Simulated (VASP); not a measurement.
LiBr, 2 atoms in the cell. The typed cell holds 2 atoms: a = 3.768 Å, b = 3.768 Å, c = 3.768 Å, α = 60.00°, β = 60.00°, γ = 60.00°. 

```yaml
Program: VASP 6.6.1
Task: single point
Functional: PBE
Potentials_or_basis: VASP PAW PBE potentials, release 64 (Li_sv, Br)
Cutoff: 750 eV
k_mesh: 1 × 1 × 1, shifted
Occupations: gaussian, width 0.01 eV
Spin: no spin polarisation
Dipole_correction: no
Further_INCAR_settings: ALGO = Normal; EDIFF = 1e-06; NBANDS = 12
```

Potentials or basis: VASP PAW PBE potentials, release 64 (Li_sv, Br).

Command:

```bash
$ cat potpaw_PBE.64/Li_sv/POTCAR potpaw_PBE.64/Br/POTCAR > POTCAR
$ mpirun -np 1 vasp_std > vasp.out
```

Hardware: 1 thread of Intel Xeon 8259CL, on a shared host.

**Question.** How long does it take, and how much memory?

**Answer.** Wall time 10 s on 1 thread of Intel Xeon 8259CL, on a shared host, peak memory 0.19 GiB. Counts: scf iterations 12, k points 4.
